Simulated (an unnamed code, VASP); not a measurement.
**WS2: VASP beside the unnamed code**

Contents of INCAR:

```
PREC = Accurate ; ENCUT = 520
EDIFF = 1E-6 ; ISMEAR = 0
SIGMA = 0.05 ; LREAL = F
LASPH = T ; NELM = 80
ALGO = Normal ; ISIF = 2
LWAVE = F ; LCHARG = F
GGA = PS ; NBANDS = 35
```

Contents of KPOINTS:

```
regular mesh
0
Gamma
  12 12 2
```

POSCAR

```
WS2
1.0
    3.2280036364      0.0000000000      0.0000000000
   -1.6140018182      2.7955331526      0.0000000000
    0.0000000000      0.0000000000     13.0266084735
W S
2 4
Direct
    0.3333333333      0.6666666667      0.2500000000
    0.6666666667      0.3333333333      0.7500000000
    0.3333333333      0.6666666667      0.6331095153
    0.6666666667      0.3333333333      0.1331095153
    0.3333333333      0.6666666667      0.8668904847
    0.6666666667      0.3333333333      0.3668904847
```

Input for the unnamed code:

```yaml
crystal:
  lattice:
    - [3.2280036364, 0.0, 0.0]
    - [-1.6140018182, 2.7955331526, 0.0]
    - [0.0, 0.0, 13.0266084735]
  atoms:
    - { symbol: W, position: [0.3333333333, 0.6666666667, 0.25] }
    - { symbol: W, position: [0.6666666667, 0.3333333333, 0.75] }
    - { symbol: S, position: [0.3333333333, 0.6666666667, 0.6331095153] }
    - { symbol: S, position: [0.6666666667, 0.3333333333, 0.1331095153] }
    - { symbol: S, position: [0.3333333333, 0.6666666667, 0.8668904847] }
    - { symbol: S, position: [0.6666666667, 0.3333333333, 0.3668904847] }
basis:
  ecutwfc: 420
kpoints:
  mp_grid: { grid: [12, 12, 2] }
hamiltonian:
  xc: pbesol
  pseudopotentials: { kind: paw, paw: { folder: soft_1 } }
scf:
  occupations: { method: gaussian, width: 0.05 }
output:
  forces: true
  stress: true
  eigenvalues: true
```

Alike in both runs: task single point; functional PBEsol; k mesh 12 × 12 × 2; occupations gaussian, width 0.05 eV; no spin polarisation.

```csv
,VASP,unnamed code
version,VASP 6.6.1,unnamed code
potentials or method,"VASP PAW PBE potentials, release 64 (W_sv, S)","scalar-relativistic, plane waves, PAW"
plane-wave cutoff (eV),520,420
valence electrons in the cell,52,52
```

VASP gave:

```
gap on the k mesh at the Fermi level (eV)                     : 0.81
least direct gap on the mesh (eV)                             : 1.52
pressure (GPa)                                                : -2.9
traceless stress, the component that is largest in VASP (GPa) : 5.46
rms of the force components (eV/Å)                            : 0.167
```

**Question.** What did the unnamed code give for the same quantities?

**Answer.** gap on the k mesh at the Fermi level (eV): 0.79; least direct gap on the mesh (eV): 1.52; pressure (GPa): -3.0; traceless stress, the component that is largest in VASP (GPa): 5.43; rms of the force components (eV/Å): 0.158.

VASP's potentials were made for PBE, not for PBEsol, and the unnamed code warns of the same on its side. Atom by atom the forces differ by 0.009 eV/Å (rms over components). The functional is the same, so the differences come from potentials, cutoffs and numerics.

Neither program's run includes spin-orbit coupling.

Time and hardware:

|  | VASP | unnamed code |
| --- | --- | --- |
| wall time | not given | 9 s |
| run on | 1 core | 2 threads |
| processor | Intel Xeon Platinum 8259CL (Skylake/Cascade Lake) | Arm Neoverse N1 |
| launch command | `mpirun -np 1 vasp_std > vasp.out` | `dft run input.yaml --threads 2 --pin off --max-ram 4096MiB --backend cpu --events-out ev --progress --plain --runs-dir out` |

Each time is that of a single run on a shared host, so it is rough. A run may also have computed things that aren't shown. The unnamed code was a development build.
